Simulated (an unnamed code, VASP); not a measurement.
**Two plane-wave programs on AlCo**

The input INCAR:

```
SYSTEM = AlCo
ALGO = Fast
EDIFF = 1E-7
EDIFFG = -0.015
ENCUT = 600
GGA = PE
IBRION = 2
ISIF = 3
ISMEAR = 0
LASPH = .TRUE.
LCHARG = .FALSE.
LREAL = .FALSE.
LWAVE = .FALSE.
NELM = 60
NSW = 100
PREC = Accurate
SIGMA = 0.1
```

File KPOINTS:

```
k-points
0
G
  8 4 4
  0 0 0
```

Contents of POSCAR:

```
AlCo
1.0
    2.8409009855      0.0199648579     -0.0426787123
    0.0399297157      5.6647977645      0.0280166133
   -0.0853574246      0.0280166133      5.6488501773
Al Co
4 4
Direct
    0.5151551733      0.2514729471      0.2438002211
    0.4996924411      0.2408975622      0.7458309721
    0.4956575932      0.7575098919      0.2495442696
    0.5043384503      0.7396280004      0.7446600824
   -0.0371045522      0.5000505174      0.4926510591
    0.9852769257      0.5180025819      0.9986640687
    0.0018110593      0.9956082684      0.5080186444
    0.0351729093     -0.0031697693      0.0168306826
```

Input for the unnamed code:

```yaml
crystal:
  lattice:
    - [2.8409009855, 0.0199648579, -0.0426787123]
    - [0.0399297157, 5.6647977645, 0.0280166133]
    - [-0.0853574246, 0.0280166133, 5.6488501773]
  atoms:
    - { symbol: Al, position: [0.5151551733, 0.2514729471, 0.2438002211] }
    - { symbol: Al, position: [0.4996924411, 0.2408975622, 0.7458309721] }
    - { symbol: Al, position: [0.4956575932, 0.7575098919, 0.2495442696] }
    - { symbol: Al, position: [0.5043384503, 0.7396280004, 0.7446600824] }
    - { symbol: Co, position: [-0.0371045522, 0.5000505174, 0.4926510591] }
    - { symbol: Co, position: [0.9852769257, 0.5180025819, 0.9986640687] }
    - { symbol: Co, position: [0.0018110593, 0.9956082684, 0.5080186444] }
    - { symbol: Co, position: [0.0351729093, -0.0031697693, 0.0168306826] }
basis:
  ecutwfc: 420
kpoints:
  mp_grid: { grid: [8, 4, 4] }
hamiltonian:
  xc: pbe
scf:
  occupations: { method: gaussian, width: 0.1 }
output:
  forces: true
  stress: true
  eigenvalues: true
relax:
  adjacent_minimum: "off"
  f_tol: 0.015
  max_steps: 120
  cell: { stress_tol: 0.15 }
```

Change from the starting cell: CuAu (L1_0) type (P4/mmm, No. 123); cell x4, atoms moved at random (sigma 0.05 Å) and cell strained at random (1.5 %), then relaxed without symmetry.

Alike in both runs: task relaxation of cell and atoms; functional PBE; k mesh 8 × 4 × 4; occupations gaussian, width 0.1 eV; no spin polarisation.

|  | VASP | unnamed code |
| --- | --- | --- |
| version | VASP 6.6.1 | unnamed code |
| potentials or method | VASP PAW PBE potentials, release 64 (Al, Co) | scalar-relativistic, plane waves, PAW |
| plane-wave cutoff (eV) | 600 | 420 |
| valence electrons in the cell | 48 | 80 |

```tsv
	VASP	unnamed code	unnamed code less VASP
gap on the k mesh at the Fermi level, each at its own relaxed structure (eV)	none	none	-
relaxed volume (Å³/atom)	11.60	11.60	-0.004
relaxed length of the cell vector where the two differ most in proportion (Å)	5.704	5.703	-0.0008
```

A gap of «none» marks a metal or a gap that the smearing closes. VASP's potentials hold 48 valence electrons a cell and the unnamed code's 80, so a difference there can come from the potentials and not from the codes.

Time and hardware:

- unnamed code: 151 s of wall time on 1 thread of an Intel Xeon Platinum 8259CL (Skylake/Cascade Lake), started by `dft run input.yaml --threads 1 --pin off --max-ram 2560MiB --backend cpu --events-out ev --progress --plain --runs-dir out`.

Each run was timed once on a shared host, so it is rough. The unnamed code's time covers its whole relaxation, of 5 steps. The unnamed code was a development build. These times show the scale of the cost.
